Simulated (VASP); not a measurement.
# GaP in VASP: a series of runs

Runs on GaP. Level: PBE+D3(BJ). Tasks: single point.

Everything below comes from runs of VASP 6.6.1. Logs are shortened: lines on timing, memory, paths and dates and some standing lists are left out, and cuts for length are marked.

### Step 1. The cell of the first run

The cell holds a slab with vacuum, 2 atoms: a = 3.787 Å, b = 3.787 Å, c = 28.000 Å, α = 90.00°, β = 90.00°, γ = 120.00°.

### Step 2. Single point, PBE+D3(BJ)

The input, INCAR:

```
PREC     = Accurate       # precision mode
ENCUT    = 400            # plane-wave cutoff, eV
EDIFF    = 1E-6           # SCF threshold, eV
ISMEAR   = 0              # smearing method
SIGMA    = 0.02           # smearing width, eV
LREAL    = F              # projectors in reciprocal space
LASPH    = T              # aspherical terms in the spheres
NELM     = 120            # most SCF steps
ALGO     = Normal         # electronic algorithm
ISIF     = 2              # what is computed and relaxed
LWAVE    = F              # write WAVECAR
LCHARG   = F              # write CHGCAR
LDIPOL   = T            
IDIPOL   = 3            
DIPOL    = 0.5 0.5 0.500
GGA      = PE             # functional
IVDW     = 12             # dispersion correction
NBANDS   = 16             # bands
GGA_COMPAT= F            
NELMDL   = -8
```

The input, KPOINTS:

```
Automatic mesh
0
Gamma
  9 9 1
```

The input, POSCAR:

```
GaP
1.0
    3.7870000000      0.0000000000      0.0000000000
   -1.8935000000      3.2796382041      0.0000000000
    0.0000000000      0.0000000000     28.0000000000
Ga P
1 1
Direct
    0.3333333333      0.6666666667      0.5051071429
    0.6666666667      0.3333333333      0.4948928571
```

Potentials or basis: VASP PAW PBE potentials, release 64 (Ga_d, P).

Command:

```console
$ cat potpaw_PBE.64/Ga_d/POTCAR potpaw_PBE.64/P/POTCAR > POTCAR
$ mpirun -np 1 vasp_std > vasp.out
```

OUTCAR:

```text
PREC = Accurate
   ENCUT = 400
   EDIFF = 1E-6
   ISMEAR = 0
   LREAL = F
   LASPH = T
   NELM = 120
   ISIF = 2
   GGA = PE
   IVDW = 12
   NELMDL = -8
 IVDW          = 12

 ion  position               nearest neighbor table
   1  0.333  0.667  0.505-   2 2.21   2 2.21   2 2.21
   2  0.667  0.333  0.495-   1 2.21   1 2.21   1 2.21

  LATTYP: Found a hexagonal cell.
 ALAT       =     3.7870000000
 C/A-ratio  =     7.3937153420

  Lattice vectors:

 A1 = (   3.7870000000,   0.0000000000,   0.0000000000)
 A2 = (  -1.8935000000,   3.2796382041,   0.0000000000)
 A3 = (   0.0000000000,   0.0000000000,  28.0000000000)

Analysis of symmetry for initial positions (statically):
=====================================================================
 Subroutine PRICEL returns:
 Original cell was already a primitive cell.

 Routine SETGRP: Setting up the symmetry group for a
 hexagonal supercell.

 Subroutine GETGRP returns: Found  6 space group operations
 (whereof  6 operations were pure point group operations)
 out of a pool of 24 trial point group operations.

The static configuration has the point symmetry C_3v.

Analysis of symmetry for dynamics (positions and initial velocities):
=====================================================================
 Subroutine PRICEL returns:
 Original cell was already a primitive cell.

 Routine SETGRP: Setting up the symmetry group for a
 hexagonal supercell.

 Subroutine GETGRP returns: Found  6 space group operations
 (whereof  6 operations were pure point group operations)
 out of a pool of 24 trial point group operations.

The dynamic configuration has the point symmetry C_3v.

 Subroutine INISYM returns: Found  6 space group operations
 (whereof  6 operations are pure point group operations),
 and found     1 'primitive' translations

----------------------------------------------------------------------------------------

                                     Primitive cell

  volume of cell :     347.7597

  direct lattice vectors                    reciprocal lattice vectors
     3.787000000  0.000000000  0.000000000     0.264061262  0.152455841  0.000000000
    -1.893500000  3.279638204  0.000000000     0.000000000  0.304911682  0.000000000
     0.000000000  0.000000000 28.000000000     0.000000000  0.000000000  0.035714286

  length of vectors
     3.787000000  3.787000000 28.000000000     0.304911682  0.304911682  0.035714286

  position of ions in fractional coordinates (direct lattice)
     0.333333333  0.666666667  0.505107143
     0.666666667  0.333333333  0.494892857

  ion indices of the primitive-cell ions
   primitive index   ion index
                 1           1
                 2           2

----------------------------------------------------------------------------------------

 KPOINTS: Automatic mesh

Automatic generation of k-mesh.
 Grid dimensions read from file:
 generate k-points for:    9    9    1

 Generating k-lattice:

  Cartesian coordinates                     Fractional coordinates (reciprocal lattice)
     0.029340140  0.016939538  0.000000000     0.111111111  0.000000000  0.000000000
     0.000000000  0.033879076  0.000000000     0.000000000  0.111111111  0.000000000
     0.000000000  0.000000000  0.035714286     0.000000000  0.000000000  1.000000000

  Length of vectors
     0.033879076  0.033879076  0.035714286

  Shift w.r.t. Gamma in fractional coordinates (k-lattice)
     0.000000000  0.000000000  0.000000000

 Subroutine IBZKPT returns following result:
 ===========================================

 Found     12 irreducible k-points:

 Following reciprocal coordinates:
            Coordinates               Weight
  0.000000  0.000000  0.000000      1.000000
  0.111111  0.000000  0.000000      6.000000
  0.222222  0.000000  0.000000      6.000000
  0.333333 -0.000000  0.000000      6.000000
  0.444444  0.000000  0.000000      6.000000
  0.111111  0.111111  0.000000      6.000000
  0.222222  0.111111  0.000000     12.000000
  0.333333  0.111111  0.000000     12.000000
  0.444444  0.111111  0.000000      6.000000
  0.222222  0.222222  0.000000      6.000000
  0.333333  0.222222  0.000000     12.000000
  0.333333  0.333333  0.000000      2.000000
   k-points           NKPTS =     12   k-points in BZ     NKDIM =     12   number of bands    NBANDS=     16
   number of dos      NEDOS =    301   number of ions     NIONS =      2
   total plane-waves  NPLWV = 150528
   dimension x,y,z NGX =    28 NGY =   28 NGZ =  192
   dimension x,y,z NGXF=    56 NGYF=   56 NGZF=  384
   ions per type =               1   1
   NGX,Y,Z   is equivalent  to a cutoff of  12.29, 12.29, 11.40 a.u.
   NGXF,Y,Z  is equivalent  to a cutoff of  24.58, 24.58, 22.80 a.u.
 SYSTEM =  unknown system
   PREC   = accura    normal or accurate (medium, high low for compatibility)
   ISTART =      0    job   : 0-new  1-cont  2-samecut
   ICHARG =      2    charge: 1-file 2-atom 10-const
   ISPIN  =      1    spin polarized calculation?
   LNONCOLLINEAR =      F non collinear calculations
   LSORBIT =      F    spin-orbit coupling
   LASPH  =      T    aspherical Exc in radial PAW
   ENCUT  =  400.0 eV  29.40 Ry    5.42 a.u.   6.18  6.18 45.66*2*pi/ulx,y,z
   NELM   =    120;   NELMIN=  2; NELMDL= -8     # of ELM steps
   EDIFF  = 0.1E-05   stopping-criterion for ELM
   LREAL  =      F    real-space projection
   EDIFFG = 0.1E-04   stopping-criterion for IOM
   NSW    =      0    number of steps for IOM
   IBRION =     -1    ionic relax: 0-MD 1-quasi-New 2-CG
   NFREE  =      0    steps in history (QN), initial steepest desc. (CG)
   ISIF   =      2    stress and relaxation
   ISYM   =      2    0-nonsym 1-usesym 2-fastsym
   POTIM  = 0.5000    time-step for ionic-motion
   TEBEG  =    0.0;   TEEND  =   0.0 temperature during run
   PSTRESS=    0.0 pullay stress
   NELECT =      18.0000    total number of electrons
   NUPDOWN=      -1.0000    fix difference up-down
   EMIN   =  10.00;   EMAX   =-10.00  energy-range for DOS
   EFERMI =   0.00;   METHOD = LEGACY
   ISMEAR =     0;   SIGMA  =   0.02  broadening in eV -4-tet -1-fermi 0-gaus
   EFERMI_NEDOS =   21; number of points for ismear=-14 and -15
   IALGO  =     38    algorithm
   IMIX   =      4    mixing-type and parameters
     AMIX     =   0.40;   BMIX     =  1.00
     AMIX_MAG =   1.60;   BMIX_MAG =  1.00
  volume/ion in A,a.u.               =     173.88      1173.40
  Fermi-wavevector in a.u.,A,eV,Ry     =   0.610107  1.152935  5.064502  0.372230
  Thomas-Fermi vector in A             =   1.665547
   LORBIT       =      0    0 simple, 1 ext, 2 COOP (PROOUT), +10 PAW based schemes
   GGA     = PE    functional components
   LHFCALC =     F    Hartree Fock is set to
   AEXX    =    0.0000 exact exchange contribution
   IVDW    =    12    specifies the selected vdW correction
   LEPSILON=     F    determine dielectric tensor
   LRPA    =     F    only Hartree local field effects (RPA)
 non-spin polarized calculation
 Gauss-broadening in eV      SIGMA  =   0.02
  energy-cutoff  :      400.00
  volume of cell :      347.76
 maximum number of plane-waves:      6342
 NGX is ok and might be reduce to    28
   NGX = 13   NGY = 13   NGZ = 91

 dipolmoment           0.000000      0.000000      0.000001 electrons x Angstroem

 number of electron      18.0000014 magnetization

 dipolmoment           0.000000      0.000000     -0.042192 electrons x Angstroem

 Free energy of the ion-electron system (eV)
  ---------------------------------------------------
  ext. energy  EPLUGINS =         0.00000000
  ---------------------------------------------------
  free energy    TOTEN  =        -8.17298950 eV

  energy without entropy =       -8.17298950  energy(sigma->0) =       -8.17298950

 E-fermi :  -4.0881     XC(G=0):  -1.5934

 val. band max:       -4.2063514061   @ k =   0.3333   0.3333   0.0000
 cond. band min:      -1.9407089543   @ k =   0.0000   0.0000   0.0000
 fundamental gap:      2.2656424518
 Fermi energy:        -4.0881438900

 k-point     1 :       0.0000    0.0000    0.0000
  band No.  band energies     occupation
      1     -18.8618      2.00000
      2     -18.7084      2.00000
      3     -18.7084      2.00000
      4     -18.6090      2.00000
      5     -18.6090      2.00000
      6     -15.5950      2.00000
[... 8 lines left out ...]
     15       1.0439      0.00000
     16       1.5676      0.00000

 k-point     2 :       0.1111    0.0000    0.0000
  band No.  band energies     occupation
      1     -18.8530      2.00000
      2     -18.7096      2.00000
      3     -18.7006      2.00000
      4     -18.6120      2.00000
      5     -18.6088      2.00000
      6     -15.4617      2.00000
[... 8 lines left out ...]
     15       1.2886      0.00000
     16       1.6917      0.00000

 k-point     3 :       0.2222    0.0000    0.0000
  band No.  band energies     occupation
      1     -18.8370      2.00000
      2     -18.7083      2.00000
      3     -18.6816      2.00000
      4     -18.6195      2.00000
      5     -18.6076      2.00000
      6     -15.0673      2.00000
[... 8 lines left out ...]
     15       2.2444      0.00000
     16       2.3808      0.00000

 k-point     4 :       0.3333   -0.0000    0.0000
  band No.  band energies     occupation
      1     -18.8301      2.00000
      2     -18.6990      2.00000
      3     -18.6625      2.00000
      4     -18.6273      2.00000
      5     -18.6033      2.00000
      6     -14.4546      2.00000
[... 8 lines left out ...]
     15       3.1814      0.00000
     16       3.2713      0.00000
[... 96 lines left out ...]
 k-point    10 :       0.2222    0.2222    0.0000
  band No.  band energies     occupation
      1     -18.8138      2.00000
      2     -18.7059      2.00000
      3     -18.6579      2.00000
      4     -18.6276      2.00000
      5     -18.6053      2.00000
      6     -14.1093      2.00000
[... 8 lines left out ...]
     15       2.9967      0.00000
     16       3.2935      0.00000

 k-point    11 :       0.3333    0.2222    0.0000
  band No.  band energies     occupation
      1     -18.8061      2.00000
      2     -18.7006      2.00000
      3     -18.6559      2.00000
      4     -18.6287      2.00000
      5     -18.6058      2.00000
      6     -13.5474      2.00000
[... 8 lines left out ...]
     15       4.1216      0.00000
     16       4.3767      0.00000

 k-point    12 :       0.3333    0.3333    0.0000
  band No.  band energies     occupation
      1     -18.7964      2.00000
      2     -18.7028      2.00000
      3     -18.6573      2.00000
      4     -18.6270      2.00000
      5     -18.6098      2.00000
      6     -13.3067      2.00000
[... 8 lines left out ...]
     15       4.6425      0.00000
     16       4.7713      0.00000

------------------------ aborting loop because EDIFF is reached ----------------------------------------

 vacuum level on the upper side and lower side of the slab       (xc-potential included)        -0.309         0.293

 Edisp (eV)   -0.27382

 E8    (eV) :    -0.1240

  FORCE on cell =-STRESS in cart. coord.  units (eV):
  Direction    XX          YY          ZZ          XY          YZ          ZX
  --------------------------------------------------------------------------------------
  -------------------------------------------------------------------------------------
  Total       2.41783     2.41783     0.01128    -0.00000    -0.00000    -0.00000
  in kB      11.13929    11.13929     0.05197    -0.00000    -0.00000    -0.00000
  external pressure =        7.44 kB  Pullay stress =        0.00 kB

 VOLUME and BASIS-vectors are now :
 -----------------------------------------------------------------------------
  energy-cutoff  :      400.00
  volume of cell :      347.76
      direct lattice vectors                 reciprocal lattice vectors
     3.787000000  0.000000000  0.000000000     0.264061262  0.152455841  0.000000000
    -1.893500000  3.279638204  0.000000000     0.000000000  0.304911682  0.000000000
     0.000000000  0.000000000 28.000000000     0.000000000  0.000000000  0.035714286

 POSITION                                       TOTAL-FORCE (eV/Angst)
 -----------------------------------------------------------------------------------
     -0.00000      2.18643     14.14300         0.000000     -0.000000      0.229187
      1.89350      1.09321     13.85700        -0.000000      0.000000     -0.229187
 -----------------------------------------------------------------------------------
    total drift:                                0.000003     -0.000002      0.000405

  FREE ENERGIE OF THE ION-ELECTRON SYSTEM (eV)
  ---------------------------------------------------
  free  energy   TOTEN  =        -8.4468130879 eV

  energy  without entropy=       -8.4468130879  energy(sigma->0) =       -8.44681309

 vacuum level on the upper side and lower side of the slab         0.791         1.406
```

Run time: 2.3 min. Hardware: 1 thread of Intel Xeon (Emerald Rapids), shared host; peak memory 0.39 GiB.

Results:

```yaml
Free_energy: -8.4468 eV
Largest_force: 0.229 eV/Å
Band_gap_on_the_k_mesh: 2.27 eV (least direct gap 2.31 eV)
Dispersion_energy_per_atom: -0.137 eV
```

Forces on the atoms (eV/Å):
```
Ga   0.000  0.000  0.229
P    0.000  0.000 -0.229
```

Levels at points of the mesh, in eV from the valence-band top:
```
           k point  band 7  band 8  band 9  band 10  band 11  band 12
(0.00, 0.00, 0.00)   -2.44   -0.46   -0.46     2.27     3.96     4.94
```

### Step 3. Single point, PBE+D3(BJ)

This run uses another cell than the first one.

The input, INCAR:

```
ALGO = Normal
DIPOL = 0.5 0.5 0.500
EDIFF = 1E-6
ENCUT = 400
GGA = PE
GGA_COMPAT = False
IDIPOL = 3
ISIF = 2
ISMEAR = 0
IVDW = 12
LASPH = True
LCHARG = True
LDIPOL = True
LELF = True
LREAL = False
LVACPOTAV = True
LVHAR = True
LWAVE = False
NBANDS = 16
NELM = 120
NELMDL = -8
PREC = Accurate
SIGMA = 0.02
```

The input, KPOINTS:

```
k-points
0
Gamma
  9 9 1
```

The input, POSCAR:

```
GaP
1.0
    3.9860000000      0.0000000000      0.0000000000
   -1.9930000000      3.4519772595      0.0000000000
    0.0000000000      0.0000000000     28.0000000000
Ga P
1 1
Direct
    0.3333333333      0.6666666667      0.5051071429
    0.6666666667      0.3333333333      0.4948928571
```

Potentials or basis: VASP PAW PBE potentials, release 64 (Ga_d, P).

Command:

```console
$ cat potpaw_PBE.64/Ga_d/POTCAR potpaw_PBE.64/P/POTCAR > POTCAR
$ mpirun -np 1 vasp_std > vasp.out
```

It took 2.4 min on 1 thread of Intel Xeon (Emerald Rapids), shared host; peak memory 0.4 GiB.

Results (log left out):

```yaml
Free_energy: -8.4681 eV
Largest_force: 0.024 eV/Å
Band_gap_on_the_k_mesh: 0.97 eV (least direct gap 1.67 eV)
Dispersion_energy_per_atom: -0.122 eV
```

Forces in eV/Å, atoms in the order of the input:
```
Ga   0.000  0.000  0.024
P    0.000  0.000 -0.024
```

Levels at points of the mesh, in eV from the valence-band top:
```csv
k point,band 5,band 6,band 7,band 8,band 9,band 10,band 11,band 12,band 13,band 14
"(0.00, 0.00, 0.00)",-14.51,-10.88,-2.09,-0.70,-0.70,0.97,3.98,4.58,4.58,5.11
```

[end of part 1 of 2]
